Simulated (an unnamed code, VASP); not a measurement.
## One calculation of LiH, two programs

Contents of POSCAR:

```
LiH
1.0
    0.0000000000      2.0962132280      2.1451220099
    2.0962132280      0.0000000000      2.1451220099
    2.0962132280      2.0962132280      0.0000000000
Li H
1 1
Direct
    0.0000000000      0.0000000000      0.0000000000
    0.2500000000      0.2500000000      0.2500000000
```

File INCAR.step1:

```
SYSTEM = LiH
PREC = Accurate ; ENCUT = 650
EDIFF = 1E-5 ; ISMEAR = 0
SIGMA = 0.01 ; LREAL = .FALSE.
LASPH = .TRUE. ; NELM = 120
ALGO = Normal ; ISIF = 2
LWAVE = .TRUE. ; NBANDS = 9
GGA = PE ; GGA_COMPAT = .FALSE.
```

Contents of INCAR.step2:

```
SYSTEM = LiH
PREC = Accurate ; ENCUT = 650
EDIFF = 1E-6 ; ISMEAR = 0
SIGMA = 0.01 ; LREAL = .FALSE.
LASPH = .TRUE. ; NELM = 120
ALGO = Normal ; ISIF = 2
LWAVE = .FALSE. ; LCHARG = .TRUE.
GGA = PE ; LHFCALC = .TRUE.
HFSCREEN = 0.2079 ; PRECFOCK = Normal
LELF = .TRUE. ; LVHAR = .TRUE.
NBANDS = 9 ; ISTART = 1
GGA_COMPAT = .FALSE.
```

The input KPOINTS:

```
Automatic mesh
0
G
  8 8 8
  0 0 0
```

Input for the unnamed code:

```yaml
crystal:
  lattice:
    - [0.0, 2.096213228, 2.1451220099]
    - [2.096213228, 0.0, 2.1451220099]
    - [2.096213228, 2.096213228, 0.0]
  atoms:
    - { symbol: Li, position: [0.0, 0.0, 0.0] }
    - { symbol: H, position: [0.25, 0.25, 0.25] }
kpoints:
  mp_grid: { grid: [8, 8, 8] }
  band_path:
    path:
      - [0.0, 0.0, 0.0]
      - [-0.5, -0.5, 0.0]
      - [-0.375, -0.375, 0.25]
      - [-0.375, 0.0, 0.375]
      - [0.0, 0.0, 0.5]
      - [-0.5, -0.25, 0.25]
      - [-0.15, -0.075, 0.425]
    npoints: 1
hamiltonian:
  xc: hse06
scf:
  occupations: { method: fixed }
  n_extra_bands: 4
output:
  forces: true
  stress: true
  eigenvalues: true
```

Change from the starting cell: biaxial_xy strain -2.3%.

Alike in both runs: task single point; functional HSE06; k mesh 8 × 8 × 8; no spin polarisation.

```csv
,VASP,unnamed code
version,VASP 6.6.1,unnamed code
potentials or method,"VASP PAW PBE potentials, release 64 (Li_sv, H)","plane waves, PAW"
plane-wave cutoff (eV),650,420
occupations,"gaussian, width 0.01 eV",fixed
valence electrons in the cell,4,4
```

```tsv
	VASP	unnamed code	unnamed code less VASP
gap on the k mesh at the Fermi level (eV)	5.27	5.28	+0.003
pressure (GPa)	0.7	1.0	+0.25
traceless stress, the component that is largest in VASP (GPa)	-0.25	-0.26	-0.002
```

The unnamed code's warnings: stress exchange threshold loose, stress scf threshold loose.
